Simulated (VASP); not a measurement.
Ti, 2 atoms in the cell. Symmetry: P6_3/mmc, No. 194, hexagonal system. Conventional cell: a = 2.891 Å, b = 2.891 Å, c = 4.629 Å, α = 90.00°, β = 90.00°, γ = 120.00°. Ti (site symmetry -6m2) has 12 Ti at 2.85 to 2.89 Å within 3.8 Å. 

| Item | Value |
| --- | --- |
| Program | VASP 6.6.1 |
| Task | single point |
| Functional | PBEsol |
| Potentials or basis | VASP PAW PBE potentials, release 64 (Ti_sv) |
| Cutoff | 500 eV |
| k mesh | 7 × 7 × 4 |
| Occupations | gaussian, width 0.1 eV |
| Spin | no spin polarisation |
| Dipole correction | no |
| Further INCAR settings | ALGO = Normal; EDIFF = 1e-06; NBANDS = 19 |

Potentials or basis: VASP PAW PBE potentials, release 64 (Ti_sv).

Run with:

```console
$ cat potpaw_PBE.64/Ti_sv/POTCAR > POTCAR
$ mpirun -np 1 vasp_std > vasp.out
```

Hardware: 1 thread of Intel Xeon 8481C (shared host).

Task: Estimate the wall time of this run.

Result: Wall time 13 s on 1 thread of Intel Xeon 8481C, with other jobs on the host, peak memory 0.15 GiB. Counts: scf iterations 13, k points 24.
